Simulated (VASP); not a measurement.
# Fe (P6_3/mmc) in VASP: a series of runs

The runs below take Fe through single point, with PBEsol.

Program: VASP 6.6.1. These are calculated values, not measurements. Logs are shortened: lines on timing, memory, paths and dates and some standing lists are left out, and cuts for length are marked.

### Step 1. The cell of the first run

Symmetry: P6_3/mmc, No. 194, hexagonal system. The conventional cell has a = 2.434 Å, b = 2.434 Å, c = 3.957 Å, α = 90.00°, β = 90.00°, γ = 120.00°. Within 3.2 Å of Fe (site symmetry -6m2) lie 12 Fe at 2.43 Å.

This isn't the form of Fe at room conditions, which is bcc.

### Step 2. Single point, PBEsol (strain +0.0300 x Voigt [0, 0, 1, 0, 0, 0])

INCAR

```
PREC = Accurate
ENCUT = 520
EDIFF = 1E-6
ISMEAR = 0
SIGMA = 0.15
LREAL = F
LASPH = T
NELM = 100
ALGO = Normal
ISIF = 2
LWAVE = F
LCHARG = T
GGA = PS
LELF = T
LVHAR = T
NBANDS = 15
```

KPOINTS

```
Automatic mesh
0
Gamma
  24 24 12
```

POSCAR

```
Fe
1.0
    2.4341575853      0.0000000000      0.0000000000
   -1.2170787927      2.1080423057      0.0000000000
    0.0000000000      0.0000000000      3.9571925041
Fe
2
Direct
    0.3333333333      0.6666666667      0.2500000000
    0.6666666667      0.3333333333      0.7500000000
```

Potentials or basis: VASP PAW PBE potentials, release 64 (Fe).

Command:

```sh
$ cat potpaw_PBE.64/Fe/POTCAR > POTCAR
$ mpirun -np 1 vasp_std > vasp.out
```

OUTCAR:

```text
PREC = Accurate
   ENCUT = 520
   EDIFF = 1E-6
   ISMEAR = 0
   LREAL = F
   LASPH = T
   NELM = 100
   ISIF = 2
   GGA = PS

 ion  position               nearest neighbor table
   1  0.333  0.667  0.250-   2 2.43   2 2.43   2 2.43   2 2.43   2 2.43   2 2.43
   2  0.667  0.333  0.750-   1 2.43   1 2.43   1 2.43   1 2.43   1 2.43   1 2.43

  LATTYP: Found a hexagonal cell.
 ALAT       =     2.4341575853
 C/A-ratio  =     1.6256928179

  Lattice vectors:

 A1 = (   2.4341575853,   0.0000000000,   0.0000000000)
 A2 = (  -1.2170787927,   2.1080423057,   0.0000000000)
 A3 = (   0.0000000000,   0.0000000000,   3.9571925041)

Analysis of symmetry for initial positions (statically):
=====================================================================
 Subroutine PRICEL returns:
 Original cell was already a primitive cell.

 Routine SETGRP: Setting up the symmetry group for a
 hexagonal supercell.

 Subroutine GETGRP returns: Found 24 space group operations
 (whereof 12 operations were pure point group operations)
 out of a pool of 24 trial point group operations.

The static configuration has the point symmetry D_3d.
 The point group associated with its full space group is D_6h.

Analysis of symmetry for dynamics (positions and initial velocities):
=====================================================================
 Subroutine PRICEL returns:
 Original cell was already a primitive cell.

 Routine SETGRP: Setting up the symmetry group for a
 hexagonal supercell.

 Subroutine GETGRP returns: Found 24 space group operations
 (whereof 12 operations were pure point group operations)
 out of a pool of 24 trial point group operations.

The dynamic configuration has the point symmetry D_3d.
 The point group associated with its full space group is D_6h.

 Subroutine INISYM returns: Found 24 space group operations
 (whereof 12 operations are pure point group operations),
 and found     1 'primitive' translations

----------------------------------------------------------------------------------------

                                     Primitive cell

  volume of cell :      20.3056

  direct lattice vectors                    reciprocal lattice vectors
     2.434157585  0.000000000  0.000000000     0.410819746  0.237186891  0.000000000
    -1.217078793  2.108042306  0.000000000     0.000000000  0.474373781  0.000000000
     0.000000000  0.000000000  3.957192504     0.000000000  0.000000000  0.252704411

  length of vectors
     2.434157585  2.434157585  3.957192504     0.474373781  0.474373781  0.252704411

  position of ions in fractional coordinates (direct lattice)
     0.333333333  0.666666667  0.250000000
     0.666666667  0.333333333  0.750000000

  ion indices of the primitive-cell ions
   primitive index   ion index
                 1           1
                 2           2

----------------------------------------------------------------------------------------

 KPOINTS: Automatic mesh

Automatic generation of k-mesh.
 Grid dimensions read from file:
 generate k-points for:   24   24   12

 Generating k-lattice:

  Cartesian coordinates                     Fractional coordinates (reciprocal lattice)
     0.017117489  0.009882787  0.000000000     0.041666667  0.000000000  0.000000000
     0.000000000  0.019765574  0.000000000     0.000000000  0.041666667  0.000000000
     0.000000000  0.000000000  0.021058701     0.000000000  0.000000000  0.083333333

  Length of vectors
     0.019765574  0.019765574  0.021058701

  Shift w.r.t. Gamma in fractional coordinates (k-lattice)
     0.000000000  0.000000000  0.000000000

 Subroutine IBZKPT returns following result:
 ===========================================

 Found    427 irreducible k-points:

 Following reciprocal coordinates:
            Coordinates               Weight
  0.000000  0.000000  0.000000      1.000000
  0.041667  0.000000  0.000000      6.000000
  0.083333  0.000000  0.000000      6.000000
  0.125000  0.000000  0.000000      6.000000
  0.166667  0.000000  0.000000      6.000000
  0.208333  0.000000  0.000000      6.000000
[... 16 lines left out ...]
  0.416667  0.041667  0.000000     12.000000
  0.458333  0.041667  0.000000     12.000000
 [... further k-points ...]
   k-points           NKPTS =    427   k-points in BZ     NKDIM =    427   number of bands    NBANDS=     15
   number of dos      NEDOS =    301   number of ions     NIONS =      2
   total plane-waves  NPLWV =   9720
   dimension x,y,z NGX =    18 NGY =   18 NGZ =   30
   dimension x,y,z NGXF=    36 NGYF=   36 NGZF=   60
   ions per type =               2
   NGX,Y,Z   is equivalent  to a cutoff of  12.29, 12.29, 12.60 a.u.
   NGXF,Y,Z  is equivalent  to a cutoff of  24.59, 24.59, 25.21 a.u.
 SYSTEM =  unknown system
   PREC   = accura    normal or accurate (medium, high low for compatibility)
   ISTART =      0    job   : 0-new  1-cont  2-samecut
   ICHARG =      2    charge: 1-file 2-atom 10-const
   ISPIN  =      1    spin polarized calculation?
   LNONCOLLINEAR =      F non collinear calculations
   LSORBIT =      F    spin-orbit coupling
   LASPH  =      T    aspherical Exc in radial PAW
   ENCUT  =  520.0 eV  38.22 Ry    6.18 a.u.   4.53  4.53  7.36*2*pi/ulx,y,z
   NELM   =    100;   NELMIN=  2; NELMDL= -5     # of ELM steps
   EDIFF  = 0.1E-05   stopping-criterion for ELM
   LREAL  =      F    real-space projection
   EDIFFG = 0.1E-04   stopping-criterion for IOM
   NSW    =      0    number of steps for IOM
   IBRION =     -1    ionic relax: 0-MD 1-quasi-New 2-CG
   NFREE  =      0    steps in history (QN), initial steepest desc. (CG)
   ISIF   =      2    stress and relaxation
   ISYM   =      2    0-nonsym 1-usesym 2-fastsym
   POTIM  = 0.5000    time-step for ionic-motion
   TEBEG  =    0.0;   TEEND  =   0.0 temperature during run
   PSTRESS=    0.0 pullay stress
   NELECT =      16.0000    total number of electrons
   NUPDOWN=      -1.0000    fix difference up-down
   EMIN   =  10.00;   EMAX   =-10.00  energy-range for DOS
   EFERMI =   0.00;   METHOD = LEGACY
   ISMEAR =     0;   SIGMA  =   0.15  broadening in eV -4-tet -1-fermi 0-gaus
   EFERMI_NEDOS =   21; number of points for ismear=-14 and -15
   IALGO  =     38    algorithm
   IMIX   =      4    mixing-type and parameters
     AMIX     =   0.40;   BMIX     =  1.00
     AMIX_MAG =   1.60;   BMIX_MAG =  1.00
  volume/ion in A,a.u.               =      10.15        68.51
  Fermi-wavevector in a.u.,A,eV,Ry     =   1.512086  2.857428 31.108407  2.286403
  Thomas-Fermi vector in A             =   2.622057
   LORBIT       =      0    0 simple, 1 ext, 2 COOP (PROOUT), +10 PAW based schemes
   GGA     = PS    functional components
   LHFCALC =     F    Hartree Fock is set to
   AEXX    =    0.0000 exact exchange contribution
   IVDW    =     0    specifies the selected vdW correction
   LEPSILON=     F    determine dielectric tensor
   LRPA    =     F    only Hartree local field effects (RPA)
 non-spin polarized calculation
 Gauss-broadening in eV      SIGMA  =   0.15
  energy-cutoff  :      520.00
  volume of cell :       20.31
 maximum number of plane-waves:       567
   NGX =  9   NGY =  9   NGZ = 15

 number of electron      16.0000022 magnetization

 Free energy of the ion-electron system (eV)
  ---------------------------------------------------
  ext. energy  EPLUGINS =         0.00000000
  ---------------------------------------------------
  free energy    TOTEN  =       -17.84549295 eV

  energy without entropy =      -17.81619065  energy(sigma->0) =      -17.83084180

 E-fermi :   6.7792     XC(G=0): -13.9748

 val. band max:        6.7751214887   @ k =   0.2083   0.0833   0.2500
 cond. band min:       6.7799966919   @ k =   0.2500   0.0417   0.2500
 fundamental gap:      0.0048752033
 Fermi energy:         6.7791818163

 k-point     1 :       0.0000    0.0000    0.0000
  band No.  band energies     occupation
      1      -2.1972      2.00000
      2       1.7913      2.00000
      3       5.0626      2.00000
      4       5.1343      2.00000
      5       5.1343      2.00000
      6       5.5598      2.00000
      7       5.5598      2.00000
      8       6.0656      2.00000
      9       6.0656      2.00000
     10       6.9409      0.12733
     11       7.4982      0.00000
     12       7.4982      0.00000
     13      15.1642      0.00000
     14      29.0792      0.00000
     15      32.5594      0.00000

 k-point     2 :       0.0417    0.0000    0.0000
  band No.  band energies     occupation
      1      -2.1309      2.00000
      2       1.8371      2.00000
      3       4.9569      2.00000
      4       5.1721      2.00000
      5       5.2268      2.00000
      6       5.5382      2.00000
      7       5.5935      2.00000
      8       6.0183      2.00000
      9       6.0399      2.00000
     10       6.4928      1.99306
     11       7.5097      0.00000
     12       8.0275      0.00000
     13      15.1676      0.00000
     14      28.8367      0.00000
     15      31.6598      0.00000

 k-point     3 :       0.0833    0.0000    0.0000
  band No.  band energies     occupation
      1      -1.9339      2.00000
      2       1.9693      2.00000
      3       4.7974      2.00000
      4       5.2839      2.00000
      5       5.3422      2.00000
      6       5.4874      2.00000
      7       5.6929      2.00000
      8       5.7072      2.00000
      9       5.9673      2.00000
     10       6.1209      2.00000
     11       7.5408      0.00000
     12       8.8136      0.00000
     13      15.1791      0.00000
     14      27.9564      0.00000
     15      30.5193      0.00000

 k-point     4 :       0.1250    0.0000    0.0000
  band No.  band energies     occupation
      1      -1.6124      2.00000
      2       2.1713      2.00000
      3       4.6116      2.00000
      4       5.1610      2.00000
      5       5.3390      2.00000
      6       5.4652      2.00000
      7       5.5495      2.00000
      8       5.8535      2.00000
      9       5.8587      2.00000
     10       5.9921      2.00000
     11       7.5837      0.00000
     12       9.6640      0.00000
     13      15.2022      0.00000
     14      26.4375      0.00000
     15      29.8766      0.00000
[... 307 lines left out ...]
 k-point    22 :       0.3750    0.0417    0.0000
  band No.  band energies     occupation
      1       1.8685      2.00000
      2       2.5225      2.00000
      3       2.7775      2.00000
      4       4.4142      2.00000
      5       5.0077      2.00000
      6       5.2515      2.00000
      7       5.4439      2.00000
      8       7.4227      0.00000
      9       7.4864      0.00000
     10       7.7765      0.00000
     11       8.1633      0.00000
     12      13.9710      0.00000
     13      16.1100      0.00000
     14      17.9772      0.00000
     15      23.0600      0.00000

 k-point    23 :       0.4167    0.0417    0.0000
  band No.  band energies     occupation
      1       2.1139      2.00000
      2       2.4216      2.00000
      3       2.6488      2.00000
      4       4.6144      2.00000
      5       4.9616      2.00000
      6       5.1760      2.00000
      7       5.5473      2.00000
      8       7.6000      0.00000
      9       7.7198      0.00000
     10       7.7846      0.00000
     11       8.8305      0.00000
     12      12.8224      0.00000
     13      17.0745      0.00000
     14      18.2947      0.00000
     15      21.9131      0.00000

 k-point    24 :       0.4583    0.0417    0.0000
  band No.  band energies     occupation
      1       2.2330      2.00000
      2       2.3550      2.00000
      3       2.5844      2.00000
      4       4.7509      2.00000
      5       4.9396      2.00000
      6       5.1356      2.00000
      7       5.5995      2.00000
      8       7.6907      0.00000
      9       7.7885      0.00000
     10       7.8398      0.00000
     11       9.4661      0.00000
     12      11.9055      0.00000
     13      17.7834      0.00000
     14      18.6207      0.00000
     15      21.1232      0.00000

 [... further k-points ...]
[... 5 lines left out ...]
  --------------------------------------------------------------------------------------
  -------------------------------------------------------------------------------------
  Total       -0.7868349     -0.7868349     -2.3882744      0.0000000      0.0000000      0.0000000
  in kB      -62.0839059    -62.0839059   -188.4428314      0.0000000      0.0000000      0.0000000
  external PRESSURE =    -104.2035478 kB  Pullay stress =       0.0000000 kB

 VOLUME and BASIS-vectors are now :
 -----------------------------------------------------------------------------
  energy-cutoff  :      520.00
  volume of cell :       20.31
      direct lattice vectors                 reciprocal lattice vectors
     2.434157585  0.000000000  0.000000000     0.410819746  0.237186891  0.000000000
    -1.217078793  2.108042306  0.000000000     0.000000000  0.474373781  0.000000000
     0.000000000  0.000000000  3.957192504     0.000000000  0.000000000  0.252704411

 POSITION                                       TOTAL-FORCE (eV/Angst)
 -----------------------------------------------------------------------------------
     -0.00000      1.40536      0.98930        -0.000000      0.000000      0.000000
      1.21708      0.70268      2.96789         0.000000     -0.000000      0.000000
 -----------------------------------------------------------------------------------
    total drift:                               -0.000000      0.000000     -0.000000

  FREE ENERGIE OF THE ION-ELECTRON SYSTEM (eV)
  ---------------------------------------------------
  free  energy   TOTEN  =       -17.8454929485 eV

  energy  without entropy=      -17.8161906517  energy(sigma->0) =      -17.83084180
```

Wall time 63 s (1 thread of Intel Xeon Platinum 8488C (Sapphire Rapids), shared host); peak memory 0.22 GiB.

What came out:

| Quantity | Value |
| --- | --- |
| Free energy | -17.8455 eV |
| Pressure | -10.4 GPa |
| Band gap on the k mesh | zero (bands 8 and 9 overlap by 1.87 eV) |

Caveat: the cell differs from its parent crystal (strain +0.0300 x Voigt [0, 0, 1, 0, 0, 0]); the cell stands under tension; the PAW data sets were made with another functional, which shifts forces and pressure a little; the run has no spin polarisation. Spin polarisation is off, so any magnetic state and its effect on volume and gap are missing.

(Continued in part 2 of 2.)
